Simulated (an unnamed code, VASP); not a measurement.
# One calculation of CsSnI3, two programs

```xyz
5
Lattice="6.1126 0.0000 0.0000 0.0000 6.1126 0.0000 0.0000 0.0000 6.2057" Properties=species:S:1:pos:R:3 pbc="T T T"
Cs    0.0000    0.0000    0.0000
Sn    3.0563    3.0563    3.1029
I     0.0000    3.0563    3.1029
I     3.0563    0.0000    3.1029
I     3.0563    3.0563    0.0000
```

Change from the starting cell: strain -0.015 along x and y, +0.000 along z, atoms carried along.

Alike in both runs: task single point; functional PBE; k mesh 6 × 6 × 6; occupations gaussian, width 0.03 eV; no spin polarisation.

|  | VASP | unnamed code |
| --- | --- | --- |
| version | VASP 6.6.1 | unnamed code |
| potentials or method | VASP PAW PBE potentials, release 64 (Cs_sv, Sn_d, I) | scalar-relativistic, plane waves, PAW |
| plane-wave cutoff (eV) | 520 | 420 |
| valence electrons in the cell | 44 | 74 |

The unnamed code gave:

| Quantity | Value |
| --- | --- |
| gap on the k mesh at the Fermi level (eV) | 0.10 |
| least direct gap on the mesh (eV) | 0.10 |
| pressure (GPa) | 1.3 |
| traceless stress, the component that is largest in VASP (GPa) | -0.41 |

Which values does VASP return?

gap on the k mesh at the Fermi level (eV): 0.10; least direct gap on the mesh (eV): 0.10; pressure (GPa): 1.2; traceless stress, the component that is largest in VASP (GPa): -0.41.

With one functional, cell and mesh, what is left measures potentials, basis and numerics. VASP's potentials hold 44 valence electrons a cell and the unnamed code's 74, so a difference there can come from the potentials and not from the codes.

Neither program's run includes spin-orbit coupling.

Cost of the runs:

|  | VASP | unnamed code |
| --- | --- | --- |
| wall time | not given | 27 s |
| run on | 1 core | 1 thread |
| processor | virtual AMD Turin | Arm Neoverse V1 |
| launch command | `mpirun -np 1 vasp_std > vasp.out` | `dft run input.yaml --threads 1 --pin off --max-ram 2560MiB --backend cpu --events-out ev --progress --plain --runs-dir out` |

Each time is that of a single run on a host shared with other jobs, which can slow it. A time includes anything else that the run computed. The unnamed code was a development build.
